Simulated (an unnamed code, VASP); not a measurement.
**SrOs2 in VASP and in the unnamed code**

```
Sr Os
1.0
     4.13385    0.00029    0.00145
    -2.06669    3.58219   -0.00198
     0.00362   -0.00366   10.10557
Sr Os
2 4
Direct
  0.99993 0.00007 0.49996
  0.99966 0.99969 0.00006
  0.33336 0.66670 0.24313
  0.33364 0.66694 0.74270
  0.66671 0.33315 0.25717
  0.66670 0.33345 0.75698
```

Change from the starting cell: cell x2, atoms moved at random (sigma 0.05 Å) and cell strained at random (1.5 %), then relaxed without symmetry.

Alike in both runs: functional PBE; k mesh 6 × 6 × 2; occupations gaussian, width 0.2 eV; no spin polarisation.

The unnamed code relaxed the structure, and its values are those at the end. VASP's run is a single point on that final structure, the one shown.

|  | VASP | unnamed code |
| --- | --- | --- |
| version | VASP 6.6.1 | unnamed code |
| potentials or method | VASP PAW PBE potentials, release 64 (Sr_sv, Os) | scalar-relativistic, plane waves, PAW |
| plane-wave cutoff (eV) | 520 | 420 |
| valence electrons in the cell | 52 | 84 |

VASP gave:

```
gap on the k mesh at the Fermi level (eV) : none
pressure (GPa)                            : -0.6
rms of the force components (eV/Å)        : 0.020
```

Problem. What did the unnamed code give for the same quantities?

Solution. gap on the k mesh at the Fermi level (eV): none; pressure (GPa): 0.0; rms of the force components (eV/Å): 0.011.

A gap of «none» marks a metal or a gap that the smearing closes. VASP's potentials hold 52 valence electrons a cell and the unnamed code's 84, so a difference there can come from the potentials and not from the codes.

Neither program's run includes spin-orbit coupling.

Cost of the runs:

|  | VASP | unnamed code |
| --- | --- | --- |
| wall time | not given | 159 s |
| run on | 1 core | 1 thread |
| processor | Intel Xeon Platinum 8259CL (Skylake/Cascade Lake) | Arm Neoverse V1 |
| launch command | `mpirun -np 1 vasp_std > vasp.out` | `dft run input.yaml --threads 1 --pin off --max-ram 2048MiB --backend cpu --events-out ev --progress --plain --runs-dir out` |

Each run was timed once on a shared host, so it is rough. The unnamed code's time covers its whole relaxation, of 5 steps. The unnamed code was a development build.
